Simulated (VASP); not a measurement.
# AlC (Fm-3m) in VASP: further runs

Runs on AlC. Level: PBE. Tasks: relaxation of cell and atoms.

Everything below comes from runs of VASP 6.6.1. Logs are shortened: lines on timing, memory, paths and dates and some standing lists are left out, and cuts for length are marked.

### Step 1. The cell of the first run

The structure is cubic, space group Fm-3m (No. 225). The conventional cell has a = 4.598 Å, b = 4.598 Å, c = 4.598 Å, α = 90.00°, β = 90.00°, γ = 90.00°. Al (site symmetry m-3m) has 6 C at 2.30 Å within 3.0 Å. C (site symmetry m-3m) has 6 Al at 2.30 Å within 3.0 Å.

### Step 2. Relaxation of cell and atoms, PBE

Contents of INCAR:

```
PREC = Accurate
ENCUT = 600
EDIFF = 1E-7
ISMEAR = 0
SIGMA = 0.2
LREAL = False
LASPH = True
NELM = 120
ALGO = Normal
ISIF = 3
LWAVE = False
LCHARG = False
GGA = PE
IBRION = 2
NSW = 36
EDIFFG = -0.08
GGA_COMPAT = False
NELMIN = 4
```

Contents of KPOINTS:

```
regular mesh
0
Gamma
  7 7 7
```

Contents of POSCAR:

```
AlC
1.0
    0.0000000000      2.2989283000      2.2989283000
    2.2989283000      0.0000000000      2.2989283000
    2.2989283000      2.2989283000      0.0000000000
Al C
1 1
Direct
    0.0000000000      0.0000000000      0.0000000000
    0.5000000000      0.5000000000      0.5000000000
```

Potentials or basis: VASP PAW PBE potentials, release 64 (Al, C).

The run is started by

```sh
cat potpaw_PBE.64/Al/POTCAR potpaw_PBE.64/C/POTCAR > POTCAR
mpirun -np 1 vasp_std > vasp.out
```

OUTCAR:

```text
PREC = Accurate
   ENCUT = 600
   EDIFF = 1E-7
   ISMEAR = 0
   LREAL = False
   LASPH = True
   NELM = 120
   ISIF = 3
   GGA = PE
   IBRION = 2
   NSW = 36
   EDIFFG = -0.08
   NELMIN = 4

 ion  position               nearest neighbor table
   1  0.000  0.000  0.000-   2 2.30   2 2.30   2 2.30   2 2.30   2 2.30   2 2.30
   2  0.500  0.500  0.500-   1 2.30   1 2.30   1 2.30   1 2.30   1 2.30   1 2.30

  LATTYP: Found a face centered cubic cell.
 ALAT       =     4.5978566000

  Lattice vectors:

 A1 = (   0.0000000000,   2.2989283000,   2.2989283000)
 A2 = (   2.2989283000,   0.0000000000,   2.2989283000)
 A3 = (   2.2989283000,   2.2989283000,   0.0000000000)

Analysis of symmetry for initial positions (statically):
=====================================================================
 Subroutine PRICEL returns:
 Original cell was already a primitive cell.

 Routine SETGRP: Setting up the symmetry group for a
 face centered cubic supercell.

 Subroutine GETGRP returns: Found 48 space group operations
 (whereof 48 operations were pure point group operations)
 out of a pool of 48 trial point group operations.

The static configuration has the point symmetry O_h .

Analysis of symmetry for dynamics (positions and initial velocities):
=====================================================================
 Subroutine PRICEL returns:
 Original cell was already a primitive cell.

 Routine SETGRP: Setting up the symmetry group for a
 face centered cubic supercell.

 Subroutine GETGRP returns: Found 48 space group operations
 (whereof 48 operations were pure point group operations)
 out of a pool of 48 trial point group operations.

The dynamic configuration has the point symmetry O_h .

 Subroutine INISYM returns: Found 48 space group operations
 (whereof 48 operations are pure point group operations),
 and found     1 'primitive' translations

----------------------------------------------------------------------------------------

                                     Primitive cell

  volume of cell :      24.3000

  direct lattice vectors                    reciprocal lattice vectors
     0.000000000  2.298928300  2.298928300    -0.217492646  0.217492646  0.217492646
     2.298928300  0.000000000  2.298928300     0.217492646 -0.217492646  0.217492646
     2.298928300  2.298928300  0.000000000     0.217492646  0.217492646 -0.217492646

  length of vectors
     3.251175581  3.251175581  3.251175581     0.376708314  0.376708314  0.376708314

[... 67 lines left out ...]
   ISTART =      0    job   : 0-new  1-cont  2-samecut
   ICHARG =      2    charge: 1-file 2-atom 10-const
   ISPIN  =      1    spin polarized calculation?
   LNONCOLLINEAR =      F non collinear calculations
   LSORBIT =      F    spin-orbit coupling
   LASPH  =      T    aspherical Exc in radial PAW
   ENCUT  =  600.0 eV  44.10 Ry    6.64 a.u.   6.49  6.49  6.49*2*pi/ulx,y,z
   NELM   =    120;   NELMIN=  4; NELMDL= -5     # of ELM steps
   EDIFF  = 0.1E-06   stopping-criterion for ELM
   LREAL  =      F    real-space projection
   EDIFFG = -.8E-01   stopping-criterion for IOM
   NSW    =     36    number of steps for IOM
   IBRION =      2    ionic relax: 0-MD 1-quasi-New 2-CG
   NFREE  =      1    steps in history (QN), initial steepest desc. (CG)
   ISIF   =      3    stress and relaxation
   ISYM   =      2    0-nonsym 1-usesym 2-fastsym
   POTIM  = 0.5000    time-step for ionic-motion
   TEBEG  =    0.0;   TEEND  =   0.0 temperature during run
   PSTRESS=    0.0 pullay stress
   NELECT =       7.0000    total number of electrons
   NUPDOWN=      -1.0000    fix difference up-down
   EMIN   =  10.00;   EMAX   =-10.00  energy-range for DOS
   EFERMI =   0.00;   METHOD = LEGACY
   ISMEAR =     0;   SIGMA  =   0.20  broadening in eV -4-tet -1-fermi 0-gaus
   EFERMI_NEDOS =   21; number of points for ismear=-14 and -15
   IALGO  =     38    algorithm
   IMIX   =      4    mixing-type and parameters
     AMIX     =   0.40;   BMIX     =  1.00
     AMIX_MAG =   1.60;   BMIX_MAG =  1.00
  volume/ion in A,a.u.               =      12.15        81.99
  Fermi-wavevector in a.u.,A,eV,Ry     =   1.081198  2.043169 15.905076  1.168990
  Thomas-Fermi vector in A             =   2.217209
   LORBIT       =      0    0 simple, 1 ext, 2 COOP (PROOUT), +10 PAW based schemes
   GGA     = PE    functional components
   LHFCALC =     F    Hartree Fock is set to
   AEXX    =    0.0000 exact exchange contribution
   IVDW    =     0    specifies the selected vdW correction
   LEPSILON=     F    determine dielectric tensor
   LRPA    =     F    only Hartree local field effects (RPA)
 conjugate gradient relaxation of ions
 non-spin polarized calculation
 Gauss-broadening in eV      SIGMA  =   0.20
  energy-cutoff  :      600.00
  volume of cell :       24.30
 maximum number of plane-waves:       869
 NGX is ok and might be reduce to    28
   NGX = 13   NGY = 13   NGZ = 13

--------------------------------------- Ionic step        1  -------------------------------------------

 number of electron       7.0000000 magnetization

 Free energy of the ion-electron system (eV)
  ---------------------------------------------------
  ext. energy  EPLUGINS =         0.00000000
  ---------------------------------------------------
  free energy    TOTEN  =       -11.50876886 eV

  energy without entropy =      -11.47731211  energy(sigma->0) =      -11.49304048

------------------------ aborting loop because EDIFF is reached ----------------------------------------

  FORCE on cell =-STRESS in cart. coord.  units (eV):
  Direction    XX          YY          ZZ          XY          YZ          ZX
  --------------------------------------------------------------------------------------
  -------------------------------------------------------------------------------------
  Total       -4.0289721     -4.0289721     -4.0289721      0.0000000      0.0000000     -0.0000000
  in kB     -265.6431192   -265.6431192   -265.6431192      0.0000000      0.0000000     -0.0000000
  external PRESSURE =    -265.6431192 kB  Pullay stress =       0.0000000 kB
[... 59 lines left out ...]
--------------------------------------- Ionic step        3  -------------------------------------------

 number of electron       7.0000000 magnetization

 Free energy of the ion-electron system (eV)
  ---------------------------------------------------
  ext. energy  EPLUGINS =         0.00000000
  ---------------------------------------------------
  free energy    TOTEN  =       -11.99712856 eV

  energy without entropy =      -11.96953816  energy(sigma->0) =      -11.98333336

 E-fermi :   8.3666     XC(G=0): -11.6288

 val. band max:        8.2838158439   @ k =  -0.2857   0.2857   0.0000
 cond. band min:       8.4487142800   @ k =   0.2857   0.1429   0.0000
 fundamental gap:      0.1648984360
 Fermi energy:         8.3666130903

 k-point     1 :       0.0000    0.0000    0.0000
  band No.  band energies     occupation
      1      -6.0549      2.00000
      2       9.8965      0.00000
      3       9.8965      0.00000
      4       9.8965      0.00000
      5      16.5742      0.00000
      6      19.3358      0.00000
      7      19.3358      0.00000
[... 217 lines left out ...]
  FREE ENERGIE OF THE ION-ELECTRON SYSTEM (eV)
  ---------------------------------------------------
  free  energy   TOTEN  =       -11.9971285638 eV

  energy  without entropy=      -11.9695381625  energy(sigma->0) =      -11.98333336

 reached required accuracy - stopping structural energy minimisation
```

OSZICAR:

```text
N       E                     dE             d eps       ncg     rms          rms(c)
DAV:   1     0.659562111357E+01    0.65956E+01   -0.31651E+03   301   0.839E+02
DAV:   2    -0.115455196328E+02   -0.18141E+02   -0.18040E+02   371   0.101E+02
DAV:   3    -0.122023758108E+02   -0.65686E+00   -0.62611E+00   385   0.221E+01
[... 24 lines left out ...]
DAV:   3    -0.119975716419E+02    0.30972E-02   -0.13914E-02   336   0.834E-01    0.148E-01
DAV:   4    -0.119971500319E+02    0.42161E-03   -0.29746E-04   280   0.151E-01    0.417E-02
DAV:   5    -0.119971291152E+02    0.20917E-04   -0.22843E-05   343   0.345E-02    0.304E-02
DAV:   6    -0.119971285470E+02    0.56825E-06   -0.84396E-07   336   0.866E-03    0.136E-03
DAV:   7    -0.119971285638E+02   -0.16869E-07   -0.24970E-07   245   0.327E-03
   3 F= -.11997129E+02 E0= -.11983333E+02  d E =-.488360E+00
```

CONTCAR:

```text
AlC
   1.00000000000000
     0.0000000000000000    2.1341186919107011    2.1341186919107011
     2.1341186919107011    0.0000000000000000    2.1341186919107011
     2.1341186919107011    2.1341186919107011    0.0000000000000000
  Al              C
     1     1
Direct
     0.0000000000000000    0.0000000000000000    0.0000000000000000
     0.5000000000000000    0.5000000000000000    0.5000000000000000

  0.00000000E+00  0.00000000E+00  0.00000000E+00
  0.00000000E+00  0.00000000E+00  0.00000000E+00
```

Run time: 16 s. Hardware: 1 thread of Intel Xeon (Emerald Rapids), shared host; peak memory 0.15 GiB.

What came out:

| Item | Value |
| --- | --- |
| Free energy | -11.9971 eV |
| Relaxed volume | 9.72 Å³/atom |
| Relaxed cell | a = 3.018 Å, b = 3.018 Å, c = 3.018 Å, α = 60.00°, β = 60.00°, γ = 60.00° |
| Space group after relaxing (to 0.1 Å) | Fm-3m (No. 225) |
| Energy gained by relaxing | 244.2 meV/atom |
| Ionic steps | 3 |
| Pressure after relaxing | 0.0 GPa |
| Band gap on the k mesh | zero (an odd number of electrons rules out a gap without spin polarisation) |

Step by step:
```
step  energy change (eV)  largest force (eV/Å)  pressure (GPa)  volume (Å³)
   1              0.0000                0.0000          -26.56        24.30
   2             -0.4040                0.0000           18.64        17.88
   3             -0.4884                0.0000           -0.03        19.44
```

Final structure:
```
Al C
1.0
     0.00000    2.13412    2.13412
     2.13412    0.00000    2.13412
     2.13412    2.13412    0.00000
Al C
1 1
Direct
  0.00000 0.00000 0.00000
  0.50000 0.50000 0.50000
```

Caveat: the volume moved by over 15 % at a fixed basis, so the end points are rough; an odd number of electrons without spin polarisation forces a metal; a magnetic or distorted state may lie lower.

(Continued in part 2 of 2.)

The gap in the log of VASP goes by the Fermi energy; the results here count the filled bands.